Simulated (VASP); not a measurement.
# ZnSe (F-43m) in VASP: single point with RPBE

Aim: the single point of ZnSe with RPBE.

Everything below comes from runs of VASP 6.6.1. Logs are shortened: lines on timing, memory, paths and dates and some standing lists are left out, and cuts for length are marked.

### Step 1. The cell of the first run

The structure is cubic, space group F-43m (No. 216). Conventional cell: a = 5.665 Å, b = 5.665 Å, c = 5.665 Å, α = 90.00°, β = 90.00°, γ = 90.00°. Zn (site symmetry -43m) has 4 Se at 2.45 Å within 3.2 Å. Se (site symmetry -43m) has 4 Zn at 2.45 Å within 3.2 Å.

### Step 2. Single point, RPBE

INCAR

```
SYSTEM = ZnSe
ALGO     = Normal         ! electronic algorithm
EDIFF    = 1E-6           ! SCF threshold, eV
ENCUT    = 500            ! plane-wave cutoff, eV
GGA      = RP             ! functional
GGA_COMPAT= .FALSE.      
ISIF     = 2              ! what is computed and relaxed
ISMEAR   = 0              ! smearing method
LASPH    = .TRUE.         ! aspherical terms in the spheres
LCHARG   = .FALSE.        ! write CHGCAR
LREAL    = .FALSE.        ! projectors in reciprocal space
LWAVE    = .FALSE.        ! write WAVECAR
NBANDS   = 16             ! bands
NELM     = 120            ! most SCF steps
PREC     = Accurate       ! precision mode
SIGMA    = 0.1            ! smearing width, eV
```

KPOINTS

```
k-points
0
G
  6 6 6
  0 0 0
```

POSCAR

```
ZnSe
1.0
    0.0000000000      2.8324425400      2.8324425400
    2.8324425400      0.0000000000      2.8324425400
    2.8324425400      2.8324425400      0.0000000000
Zn Se
1 1
Direct
    0.0000000000      0.0000000000      0.0000000000
    0.2500000000      0.2500000000      0.2500000000
```

Potentials or basis: VASP PAW PBE potentials, release 64 (Zn, Se).

Started as:

```bash
> cat potpaw_PBE.64/Zn/POTCAR potpaw_PBE.64/Se/POTCAR > POTCAR
> mpirun -np 1 vasp_std > vasp.out
```

OUTCAR:

```text
SYSTEM = ZnSe
   EDIFF = 1E-6
   ENCUT = 500
   GGA = RP
   ISIF = 2
   ISMEAR = 0
   LASPH = .TRUE.
   LREAL = .FALSE.
   NELM = 120
   PREC = Accurate

 ion  position               nearest neighbor table
   1  0.000  0.000  0.000-   2 2.45   2 2.45   2 2.45   2 2.45
   2  0.250  0.250  0.250-   1 2.45   1 2.45   1 2.45   1 2.45

  LATTYP: Found a face centered cubic cell.
 ALAT       =     5.6648850800

  Lattice vectors:

 A1 = (   0.0000000000,   2.8324425400,   2.8324425400)
 A2 = (   2.8324425400,   0.0000000000,   2.8324425400)
 A3 = (   2.8324425400,   2.8324425400,   0.0000000000)

Analysis of symmetry for initial positions (statically):
=====================================================================
 Subroutine PRICEL returns:
 Original cell was already a primitive cell.

 Routine SETGRP: Setting up the symmetry group for a
 face centered cubic supercell.

 Subroutine GETGRP returns: Found 24 space group operations
 (whereof 24 operations were pure point group operations)
 out of a pool of 48 trial point group operations.

The static configuration has the point symmetry T_d .

Analysis of symmetry for dynamics (positions and initial velocities):
=====================================================================
 Subroutine PRICEL returns:
 Original cell was already a primitive cell.

 Routine SETGRP: Setting up the symmetry group for a
 face centered cubic supercell.

 Subroutine GETGRP returns: Found 24 space group operations
 (whereof 24 operations were pure point group operations)
 out of a pool of 48 trial point group operations.

The dynamic configuration has the point symmetry T_d .

 Subroutine INISYM returns: Found 24 space group operations
 (whereof 24 operations are pure point group operations),
 and found     1 'primitive' translations

----------------------------------------------------------------------------------------

                                     Primitive cell

  volume of cell :      45.4478

  direct lattice vectors                    reciprocal lattice vectors
     0.000000000  2.832442540  2.832442540    -0.176526088  0.176526088  0.176526088
     2.832442540  0.000000000  2.832442540     0.176526088 -0.176526088  0.176526088
     2.832442540  2.832442540  0.000000000     0.176526088  0.176526088 -0.176526088

  length of vectors
     4.005678655  4.005678655  4.005678655     0.305752153  0.305752153  0.305752153

[... 70 lines left out ...]
   NELM   =    120;   NELMIN=  2; NELMDL= -5     # of ELM steps
   EDIFF  = 0.1E-05   stopping-criterion for ELM
   LREAL  =      F    real-space projection
   EDIFFG = 0.1E-04   stopping-criterion for IOM
   NSW    =      0    number of steps for IOM
   IBRION =     -1    ionic relax: 0-MD 1-quasi-New 2-CG
   NFREE  =      0    steps in history (QN), initial steepest desc. (CG)
   ISIF   =      2    stress and relaxation
   ISYM   =      2    0-nonsym 1-usesym 2-fastsym
   POTIM  = 0.5000    time-step for ionic-motion
   TEBEG  =    0.0;   TEEND  =   0.0 temperature during run
   PSTRESS=    0.0 pullay stress
   NELECT =      18.0000    total number of electrons
   NUPDOWN=      -1.0000    fix difference up-down
   EMIN   =  10.00;   EMAX   =-10.00  energy-range for DOS
   EFERMI =   0.00;   METHOD = LEGACY
   ISMEAR =     0;   SIGMA  =   0.10  broadening in eV -4-tet -1-fermi 0-gaus
   EFERMI_NEDOS =   21; number of points for ismear=-14 and -15
   IALGO  =     38    algorithm
   IMIX   =      4    mixing-type and parameters
     AMIX     =   0.40;   BMIX     =  1.00
     AMIX_MAG =   1.60;   BMIX_MAG =  1.00
  volume/ion in A,a.u.               =      22.72       153.35
  Fermi-wavevector in a.u.,A,eV,Ry     =   1.202249  2.271922 19.665909  1.445404
  Thomas-Fermi vector in A             =   2.338036
   LORBIT       =      0    0 simple, 1 ext, 2 COOP (PROOUT), +10 PAW based schemes
   GGA     = RP    functional components
   LHFCALC =     F    Hartree Fock is set to
   AEXX    =    0.0000 exact exchange contribution
   IVDW    =     0    specifies the selected vdW correction
   LEPSILON=     F    determine dielectric tensor
   LRPA    =     F    only Hartree local field effects (RPA)
 non-spin polarized calculation
 Gauss-broadening in eV      SIGMA  =   0.10
  energy-cutoff  :      500.00
  volume of cell :       45.45
 maximum number of plane-waves:      1167
 NGX is ok and might be reduce to    30

 number of electron      18.0000011 magnetization

 Free energy of the ion-electron system (eV)
  ---------------------------------------------------
  ext. energy  EPLUGINS =         0.00000000
  ---------------------------------------------------
  free energy    TOTEN  =        -5.33838308 eV

  energy without entropy =       -5.33838308  energy(sigma->0) =       -5.33838308

 E-fermi :   2.1660     XC(G=0):  -9.1190

 val. band max:        1.7444306454   @ k =   0.0000   0.0000   0.0000
 cond. band min:       3.2010841307   @ k =   0.0000   0.0000   0.0000
 fundamental gap:      1.4566534853
 Fermi energy:         2.1659560246

 k-point     1 :       0.0000    0.0000    0.0000
  band No.  band energies     occupation
      1     -11.4845      2.00000
      2      -4.7675      2.00000
      3      -4.7675      2.00000
      4      -4.7675      2.00000
      5      -4.3936      2.00000
      6      -4.3936      2.00000
[... 281 lines left out ...]
      3      -4.5478      2.00000
      4      -4.4750      2.00000
      5      -4.3789      2.00000
      6      -4.1203      2.00000
[... 8 lines left out ...]
     15      15.5298      0.00000
     16      16.0488      0.00000

------------------------ aborting loop because EDIFF is reached ----------------------------------------

  FORCE on cell =-STRESS in cart. coord.  units (eV):
  Direction    XX          YY          ZZ          XY          YZ          ZX
  --------------------------------------------------------------------------------------
  -------------------------------------------------------------------------------------
  Total        1.3379058      1.3379058      1.3379058      0.0000000      0.0000000      0.0000000
  in kB       47.1653222     47.1653222     47.1653222      0.0000000      0.0000000      0.0000000
  external PRESSURE =      47.1653222 kB  Pullay stress =       0.0000000 kB

 VOLUME and BASIS-vectors are now :
 -----------------------------------------------------------------------------
  energy-cutoff  :      500.00
  volume of cell :       45.45
      direct lattice vectors                 reciprocal lattice vectors
     0.000000000  2.832442540  2.832442540    -0.176526088  0.176526088  0.176526088
     2.832442540  0.000000000  2.832442540     0.176526088 -0.176526088  0.176526088
     2.832442540  2.832442540  0.000000000     0.176526088  0.176526088 -0.176526088

 POSITION                                       TOTAL-FORCE (eV/Angst)
 -----------------------------------------------------------------------------------
      0.00000      0.00000      0.00000        -0.000000     -0.000000     -0.000000
      1.41622      1.41622      1.41622         0.000000      0.000000      0.000000
 -----------------------------------------------------------------------------------
    total drift:                               -0.000000     -0.000000     -0.000000

  FREE ENERGIE OF THE ION-ELECTRON SYSTEM (eV)
  ---------------------------------------------------
  free  energy   TOTEN  =        -5.3383830779 eV

  energy  without entropy=       -5.3383830779  energy(sigma->0) =       -5.33838308
```

stdout:

```text
POSCAR found type information on POSCAR ZnSe
 POSCAR found :  2 types and       2 ions
 scaLAPACK will be used
 -----------------------------------------------------------------------------
|                                                                             |
|                                                                             |
|     You enforced a specific xc type in the INCAR file but a different       |
|     I HOPE YOU KNOW WHAT YOU ARE DOING!                                     |
|                                                                             |
 -----------------------------------------------------------------------------

 LDA part: xc-table for (Slater+PW92), standard interpolation
 POSCAR, INCAR and KPOINTS ok, starting setup
 FFT: planning ... GRIDC
 FFT: planning ... GRID_SOFT
 FFT: planning ... GRID
 WAVECAR not read
 entering main loop
```

Run time: 13 s. Hardware: 1 thread of Intel Xeon 8481C, shared host; peak memory 0.17 GiB.

Results:

```yaml
Free_energy: -5.3384 eV
Pressure: 4.7 GPa
Band_gap_on_the_k_mesh: 1.46 eV
```

Caveat: the cell stands under pressure; the PAW data sets were made with another functional, which shifts forces and pressure a little.
